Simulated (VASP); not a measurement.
# W (Pm-3n) in VASP: notebook

The runs below take W through single point, relaxation of cell and atoms, with PBEsol.

Everything below comes from runs of VASP 6.6.1. Logs are shortened: lines on timing, memory, paths and dates and some standing lists are left out, and cuts for length are marked.

### Step 1. The cell of the first run

It takes space group Pm-3n (No. 223, cubic). The conventional cell has a = 5.032 Å, b = 5.032 Å, c = 5.032 Å, α = 90.00°, β = 90.00°, γ = 90.00°. W (site symmetry m-3) has 12 W at 2.81 Å within 3.7 Å. W (site symmetry -4m2) has 14 W at 2.52 to 3.08 Å within 3.3 Å.

### Step 2. Single point, PBEsol

INCAR

```
  PREC = Accurate
  ENCUT = 520
  EDIFF = 1E-7
  ISMEAR = -1
  SIGMA = 0.1
  LREAL = F
  LASPH = T
  NELM = 60
  ALGO = Normal
  ISIF = 2
  LWAVE = F
  LCHARG = T
  GGA = PS
  LELF = T
  LVHAR = T
  NBANDS = 66
```

KPOINTS

```
Automatic mesh
0
Gamma
  5 5 5
```

POSCAR

```
W
1.0
    5.0315212701      0.0000000000      0.0000000000
    0.0000000000      5.0315212701      0.0000000000
    0.0000000000      0.0000000000      5.0315212701
W
8
Direct
    1.0000000000      1.0000000000      0.0000000000
    0.5000000000      0.5000000000      0.5000000000
    0.0000000000      0.5000000000      0.2500000000
    0.0000000000      0.5000000000      0.7500000000
    0.2500000000      0.0000000000      0.5000000000
    0.7500000000      1.0000000000      0.5000000000
    0.5000000000      0.7500000000      0.0000000000
    0.5000000000      0.2500000000      0.0000000000
```

Potentials or basis: VASP PAW PBE potentials, release 64 (W_sv).

The run is started by

```bash
$ cat potpaw_PBE.64/W_sv/POTCAR > POTCAR
$ mpirun -np 1 vasp_std > vasp.out
```

OUTCAR:

```text
PREC = Accurate
   ENCUT = 520
   EDIFF = 1E-7
   ISMEAR = -1
   LREAL = F
   LASPH = T
   NELM = 60
   ISIF = 2
   GGA = PS

 ion  position               nearest neighbor table
   1  0.000  0.000  0.000-   3 2.81   4 2.81   5 2.81   6 2.81   7 2.81   8 2.81   5 2.81   6 2.81
                             3 2.81   4 2.81   7 2.81   8 2.81
   2  0.500  0.500  0.500-   3 2.81   4 2.81   5 2.81   6 2.81   7 2.81   8 2.81   7 2.81   8 2.81
                             5 2.81   6 2.81   3 2.81   4 2.81
   3  0.000  0.500  0.250-   4 2.52   4 2.52   1 2.81   2 2.81   1 2.81   2 2.81   8 3.08   5 3.08
                             6 3.08   5 3.08   6 3.08   7 3.08   7 3.08   8 3.08
   4  0.000  0.500  0.750-   3 2.52   3 2.52   1 2.81   2 2.81   1 2.81   2 2.81   8 3.08   5 3.08
                             6 3.08   5 3.08   6 3.08   7 3.08   7 3.08   8 3.08
   5  0.250  0.000  0.500-   6 2.52   6 2.52   1 2.81   1 2.81   2 2.81   2 2.81   8 3.08   4 3.08
                             7 3.08   8 3.08   3 3.08   3 3.08   4 3.08   7 3.08
   6  0.750  0.000  0.500-   5 2.52   5 2.52   1 2.81   1 2.81   2 2.81   2 2.81   8 3.08   4 3.08
                             7 3.08   8 3.08   3 3.08   3 3.08   4 3.08   7 3.08
   7  0.500  0.750  0.000-   8 2.52   8 2.52   1 2.81   2 2.81   2 2.81   1 2.81   3 3.08   4 3.08
                             5 3.08   6 3.08   5 3.08   6 3.08   3 3.08   4 3.08
   8  0.500  0.250  0.000-   7 2.52   7 2.52   1 2.81   2 2.81   2 2.81   1 2.81   3 3.08   4 3.08
                             5 3.08   6 3.08   5 3.08   6 3.08   3 3.08   4 3.08

  LATTYP: Found a simple cubic cell.
 ALAT       =     5.0315212701

  Lattice vectors:

 A1 = (   5.0315212701,   0.0000000000,   0.0000000000)
 A2 = (   0.0000000000,   5.0315212701,   0.0000000000)
 A3 = (   0.0000000000,   0.0000000000,   5.0315212701)

Analysis of symmetry for initial positions (statically):
=====================================================================
 Subroutine PRICEL returns:
 Original cell was already a primitive cell.

 Routine SETGRP: Setting up the symmetry group for a
 simple cubic supercell.

 Subroutine GETGRP returns: Found 48 space group operations
 (whereof 24 operations were pure point group operations)
 out of a pool of 48 trial point group operations.

The static configuration has the point symmetry T_h .
 The point group associated with its full space group is O_h .

Analysis of symmetry for dynamics (positions and initial velocities):
=====================================================================
 Subroutine PRICEL returns:
 Original cell was already a primitive cell.

 Routine SETGRP: Setting up the symmetry group for a
 simple cubic supercell.

 Subroutine GETGRP returns: Found 48 space group operations
 (whereof 24 operations were pure point group operations)
 out of a pool of 48 trial point group operations.

The dynamic configuration has the point symmetry T_h .
 The point group associated with its full space group is O_h .

 Subroutine INISYM returns: Found 48 space group operations
 (whereof 24 operations are pure point group operations),
 and found     1 'primitive' translations

----------------------------------------------------------------------------------------

                                     Primitive cell

  volume of cell :     127.3790

  direct lattice vectors                    reciprocal lattice vectors
     5.031521270  0.000000000  0.000000000     0.198747048  0.000000000  0.000000000
     0.000000000  5.031521270  0.000000000     0.000000000  0.198747048  0.000000000
     0.000000000  0.000000000  5.031521270     0.000000000  0.000000000  0.198747048

  length of vectors
     5.031521270  5.031521270  5.031521270     0.198747048  0.198747048  0.198747048

  position of ions in fractional coordinates (direct lattice)
     0.000000000  0.000000000  0.000000000
     0.500000000  0.500000000  0.500000000
     0.000000000  0.500000000  0.250000000
     0.000000000  0.500000000  0.750000000
     0.250000000  0.000000000  0.500000000
     0.750000000  0.000000000  0.500000000
     0.500000000  0.750000000  0.000000000
     0.500000000  0.250000000  0.000000000

  ion indices of the primitive-cell ions
   primitive index   ion index
                 1           1
                 2           2
                 3           3
                 4           4
                 5           5
                 6           6
                 7           7
                 8           8

----------------------------------------------------------------------------------------

 KPOINTS: Automatic mesh

Automatic generation of k-mesh.
 Grid dimensions read from file:
 generate k-points for:    5    5    5

 Generating k-lattice:

  Cartesian coordinates                     Fractional coordinates (reciprocal lattice)
     0.039749410  0.000000000  0.000000000     0.200000000  0.000000000  0.000000000
     0.000000000  0.039749410  0.000000000     0.000000000  0.200000000  0.000000000
     0.000000000  0.000000000  0.039749410     0.000000000  0.000000000  0.200000000

  Length of vectors
     0.039749410  0.039749410  0.039749410

  Shift w.r.t. Gamma in fractional coordinates (k-lattice)
     0.000000000  0.000000000  0.000000000

 Subroutine IBZKPT returns following result:
 ===========================================

 Found     10 irreducible k-points:

 Following reciprocal coordinates:
            Coordinates               Weight
  0.000000  0.000000  0.000000      1.000000
  0.200000  0.000000  0.000000      6.000000
  0.400000  0.000000  0.000000      6.000000
  0.200000  0.200000  0.000000     12.000000
  0.400000  0.200000  0.000000     24.000000
  0.400000  0.400000  0.000000     12.000000
  0.200000  0.200000  0.200000      8.000000
  0.400000  0.200000  0.200000     24.000000
  0.400000  0.400000  0.200000     24.000000
  0.400000  0.400000  0.400000      8.000000
   k-points           NKPTS =     10   k-points in BZ     NKDIM =     10   number of bands    NBANDS=     66
   number of dos      NEDOS =    301   number of ions     NIONS =      8
   total plane-waves  NPLWV =  64000
   dimension x,y,z NGX =    40 NGY =   40 NGZ =   40
   dimension x,y,z NGXF=    80 NGYF=   80 NGZF=   80
   ions per type =               8
   NGX,Y,Z   is equivalent  to a cutoff of  13.22, 13.22, 13.22 a.u.
   NGXF,Y,Z  is equivalent  to a cutoff of  26.43, 26.43, 26.43 a.u.
 SYSTEM =  unknown system
   PREC   = accura    normal or accurate (medium, high low for compatibility)
   ISTART =      0    job   : 0-new  1-cont  2-samecut
   ICHARG =      2    charge: 1-file 2-atom 10-const
   ISPIN  =      1    spin polarized calculation?
   LNONCOLLINEAR =      F non collinear calculations
   LSORBIT =      F    spin-orbit coupling
   LASPH  =      T    aspherical Exc in radial PAW
   ENCUT  =  520.0 eV  38.22 Ry    6.18 a.u.   9.36  9.36  9.36*2*pi/ulx,y,z
   NELM   =     60;   NELMIN=  2; NELMDL= -5     # of ELM steps
   EDIFF  = 0.1E-06   stopping-criterion for ELM
   LREAL  =      F    real-space projection
   EDIFFG = 0.1E-05   stopping-criterion for IOM
   NSW    =      0    number of steps for IOM
   IBRION =     -1    ionic relax: 0-MD 1-quasi-New 2-CG
   NFREE  =      0    steps in history (QN), initial steepest desc. (CG)
   ISIF   =      2    stress and relaxation
   ISYM   =      2    0-nonsym 1-usesym 2-fastsym
   POTIM  = 0.5000    time-step for ionic-motion
   TEBEG  =    0.0;   TEEND  =   0.0 temperature during run
   PSTRESS=    0.0 pullay stress
   NELECT =     112.0000    total number of electrons
   NUPDOWN=      -1.0000    fix difference up-down
   EMIN   =  10.00;   EMAX   =-10.00  energy-range for DOS
   EFERMI =   0.00;   METHOD = LEGACY
   ISMEAR =    -1;   SIGMA  =   0.10  broadening in eV -4-tet -1-fermi 0-gaus
   EFERMI_NEDOS =   21; number of points for ismear=-14 and -15
   IALGO  =     38    algorithm
   IMIX   =      4    mixing-type and parameters
     AMIX     =   0.40;   BMIX     =  1.00
     AMIX_MAG =   1.60;   BMIX_MAG =  1.00
  volume/ion in A,a.u.               =      15.92       107.45
  Fermi-wavevector in a.u.,A,eV,Ry     =   1.568369  2.963787 33.467348  2.459781
  Thomas-Fermi vector in A             =   2.670410
   LORBIT       =      0    0 simple, 1 ext, 2 COOP (PROOUT), +10 PAW based schemes
   GGA     = PS    functional components
   LHFCALC =     F    Hartree Fock is set to
   AEXX    =    0.0000 exact exchange contribution
   IVDW    =     0    specifies the selected vdW correction
   LEPSILON=     F    determine dielectric tensor
   LRPA    =     F    only Hartree local field effects (RPA)
 non-spin polarized calculation
  energy-cutoff  :      520.00
  volume of cell :      127.38
 maximum number of plane-waves:      3447
 NGX is ok and might be reduce to    40

 number of electron     111.9999960 magnetization

 Free energy of the ion-electron system (eV)
  ---------------------------------------------------
  ext. energy  EPLUGINS =         0.00000000
  ---------------------------------------------------
  free energy    TOTEN  =      -109.71849210 eV

  energy without entropy =     -109.61902659  energy(sigma->0) =     -109.66875935

 E-fermi :  10.9262     XC(G=0): -13.7200

 val. band max:       10.8587553872   @ k =   0.2000   0.0000   0.0000
 cond. band min:      10.9761647352   @ k =   0.4000   0.0000   0.0000
 fundamental gap:      0.1174093480
 Fermi energy:        10.9262210731

 k-point     1 :       0.0000    0.0000    0.0000
  band No.  band energies     occupation
      1     -62.9827      2.00000
      2     -62.9312      2.00000
      3     -62.9312      2.00000
      4     -62.7807      2.00000
      5     -62.7807      2.00000
      6     -62.7807      2.00000
[... 58 lines left out ...]
     65      12.8386      0.00000
     66      14.0011      0.00000

 k-point     2 :       0.2000    0.0000    0.0000
  band No.  band energies     occupation
      1     -62.9740      2.00000
      2     -62.9340      2.00000
      3     -62.9203      2.00000
      4     -62.7970      2.00000
      5     -62.7807      2.00000
      6     -62.7807      2.00000
[... 610 lines left out ...]
     65      13.6244      0.00000
     66      13.6827      0.00000

------------------------ aborting loop because EDIFF is reached ----------------------------------------

  FORCE on cell =-STRESS in cart. coord.  units (eV):
  Direction    XX          YY          ZZ          XY          YZ          ZX
  --------------------------------------------------------------------------------------
  -------------------------------------------------------------------------------------
  Total        0.6041951      0.6041951      0.6041951      0.0000000      0.0000000     -0.0000000
  in kB        7.5995850      7.5995850      7.5995850      0.0000000      0.0000000     -0.0000000
  external PRESSURE =       7.5995850 kB  Pullay stress =       0.0000000 kB

 VOLUME and BASIS-vectors are now :
 -----------------------------------------------------------------------------
  energy-cutoff  :      520.00
  volume of cell :      127.38
      direct lattice vectors                 reciprocal lattice vectors
     5.031521270  0.000000000  0.000000000     0.198747048  0.000000000  0.000000000
     0.000000000  5.031521270  0.000000000     0.000000000  0.198747048  0.000000000
     0.000000000  0.000000000  5.031521270     0.000000000  0.000000000  0.198747048

 POSITION                                       TOTAL-FORCE (eV/Angst)
 -----------------------------------------------------------------------------------
      0.00000      0.00000      0.00000        -0.000000     -0.000000      0.000000
      2.51576      2.51576      2.51576        -0.000000     -0.000000      0.000000
      0.00000      2.51576      1.25788         0.000000      0.000000     -0.000000
      0.00000      2.51576      3.77364        -0.000000     -0.000000      0.000000
      1.25788      0.00000      2.51576         0.000000      0.000000     -0.000000
      3.77364      0.00000      2.51576        -0.000000      0.000000      0.000000
      2.51576      3.77364      0.00000        -0.000000     -0.000000      0.000000
      2.51576      1.25788      0.00000         0.000000     -0.000000     -0.000000
 -----------------------------------------------------------------------------------
    total drift:                                0.000000     -0.000000      0.000000

  FREE ENERGIE OF THE ION-ELECTRON SYSTEM (eV)
  ---------------------------------------------------
  free  energy   TOTEN  =      -109.7184921019 eV

  energy  without entropy=     -109.6190265891  energy(sigma->0) =     -109.66875935
```

It took 1.8 min on 1 thread of Oxide Virtual Turin-like, shared host; peak memory 0.22 GiB.

What came out:

- Free energy: -109.7185 eV
- Pressure: 0.8 GPa
- Band gap on the k mesh: zero (bands 56 and 57 overlap by 0.57 eV)

Levels at points of the mesh, in eV from the Fermi level:
```csv
k point,band 52,band 53,band 54,band 55,band 56,band 57,band 58,band 59,band 60,band 61
"(0.00, 0.00, 0.00)",-2.00,-1.45,-1.45,-0.45,-0.45,-0.45,1.71,1.71,1.71,1.76
```

Caveat: the PAW data sets were made with another functional, which shifts forces and pressure a little; spin-orbit coupling is left out, which moves the levels of the heavy elements.

### Step 3. Single point, PBEsol

INCAR

```
SYSTEM = W
  PREC = Accurate
  ENCUT = 520
  EDIFF = 1E-6
  ISMEAR = -1
  SIGMA = 0.1
  LREAL = .False.
  LASPH = .True.
  NELM = 60
  ALGO = Normal
  ISIF = 2
  LWAVE = .False.
  LCHARG = .False.
  GGA = PS
  NBANDS = 66
```

KPOINTS

```
regular mesh
0
Gamma
  7 7 7
  0 0 0
```

POSCAR is that of step 2.

Potentials or basis: VASP PAW PBE potentials, release 64 (W_sv).

The run is started by

```bash
$ cat potpaw_PBE.64/W_sv/POTCAR > POTCAR
$ mpirun -np 1 vasp_std > vasp.out
```

Wall time 2.3 min (1 thread of Oxide Virtual Turin-like, shared host); peak memory 0.26 GiB.

The run converged. Its results:

```yaml
Free_energy: -109.7017 eV
Pressure: 1.0 GPa
Band_gap_on_the_k_mesh: zero (bands 56 and 57 overlap by 0.67 eV)
```

Levels at points of the mesh, in eV from the Fermi level:
```tsv
k point	band 54	band 55	band 56	band 57	band 58	band 59
(0.00, 0.00, 0.00)	-1.48	-0.47	-0.47	-0.47	1.68	1.68
```

Caveat: the PAW data sets were made with another functional, which shifts forces and pressure a little; spin-orbit coupling is left out, which moves the levels of the heavy elements.

### Step 4. Relaxation of cell and atoms, PBEsol

This run uses another cell than the first one, of 16.42 Å³/atom.

INCAR

```
PREC = Accurate
ENCUT = 600
EDIFF = 1E-6
ISMEAR = -1
SIGMA = 0.1
LREAL = F
LASPH = T
NELM = 80
ALGO = Normal
ISIF = 3
LWAVE = F
LCHARG = F
GGA = PS
IBRION = 2
NSW = 80
EDIFFG = -0.01
```

KPOINTS

```
Automatic mesh
0
Gamma
  5 5 5
```

POSCAR

```
W
1.0
    5.0830000000      0.0000000000      0.0000000000
    0.0000000000      5.0830000000      0.0000000000
    0.0000000000      0.0000000000      5.0830000000
W
8
Direct
    0.0000000000      0.0000000000      0.0000000000
    0.5000000000      0.5000000000      0.5000000000
    0.0000000000      0.5000000000      0.2500000000
    0.0000000000      0.5000000000      0.7500000000
    0.2500000000      0.0000000000      0.5000000000
    0.7500000000      0.0000000000      0.5000000000
    0.5000000000      0.7500000000      0.0000000000
    0.5000000000      0.2500000000      0.0000000000
```

The run is started by

```bash
$ cat potpaw_PBE.64/W_sv/POTCAR > POTCAR
$ mpirun -np 1 vasp_std > vasp.out
```

Wall time 5.5 min (1 thread of Oxide Virtual Turin-like, shared host); peak memory 0.27 GiB.

The run converged. Its results:

```yaml
Free_energy: -109.7204 eV
Relaxed_volume: 15.97 Å³/atom
Relaxed_cell: a = 5.036 Å, b = 5.036 Å, c = 5.036 Å, α = 90.00°, β = 90.00°, γ = 90.00°
Space_group_after_relaxing_to_0.1_Å: Pm-3n (No. 223)
Energy_gained_by_relaxing: 12.2 meV/atom
Ionic_steps: 4
Pressure_after_relaxing: -0.1 GPa
Band_gap_on_the_k_mesh: zero (bands 56 and 57 overlap by 0.56 eV)
```

The path:
```tsv
step	energy change (eV)	largest force (eV/Å)	pressure (GPa)	volume (Å³)
1	0.0000	0.0000	-8.42	131.33
2	1.2633	0.0000	39.27	115.60
3	-0.0975	0.0000	-0.39	127.86
4	-0.0977	0.0000	-0.06	127.73
```

Final structure:
```xyz
8
Lattice="5.0361 0.0000 0.0000 0.0000 5.0361 0.0000 0.0000 0.0000 5.0361" Properties=species:S:1:pos:R:3 pbc="T T T"
W     5.0361    5.0361    5.0361
W     2.5180    2.5180    2.5180
W     5.0361    2.5180    1.2590
W     5.0361    2.5180    3.7771
W     1.2590    0.0000    2.5180
W     3.7771    0.0000    2.5180
W     2.5180    3.7771    0.0000
W     2.5180    1.2590    5.0361
```

Levels at points of the mesh, in eV from the Fermi level:
| k point | band 54 | band 55 | band 56 | band 57 | band 58 | band 59 |
| --- | --- | --- | --- | --- | --- | --- |
| (0.00, 0.00, 0.00) | -1.44 | -0.44 | -0.44 | -0.44 | 1.70 | 1.70 |

Caveat: the PAW data sets were made with another functional, which shifts forces and pressure a little; spin-orbit coupling is left out, which moves the levels of the heavy elements.

### Step 5. The runs side by side

```csv
task,cell,k mesh,cutoff (eV),gap on the mesh (eV),pressure (GPa)
single point,"a = 5.032 Å, 8 atoms",5 × 5 × 5,520,none,0.8
single point,"a = 5.032 Å, 8 atoms",7 × 7 × 7,520,none,1.0
relaxation of cell and atoms,"relaxed from a = 5.083 Å, 8 atoms",5 × 5 × 5,600,none,-0.1
```

Alike in all rows: level PBEsol; potentials or basis VASP PAW PBE potentials, release 64 (W_sv); no spin polarisation; smearing fermi-dirac 0.1 eV.

Caveats: the PAW data sets were made with another functional, which shifts forces and pressure a little; spin-orbit coupling is left out, which moves the levels of the heavy elements.

Absolute energies hang on the potentials; compare differences alone.

The gap in the log of VASP goes by the Fermi energy; the results here count the filled bands.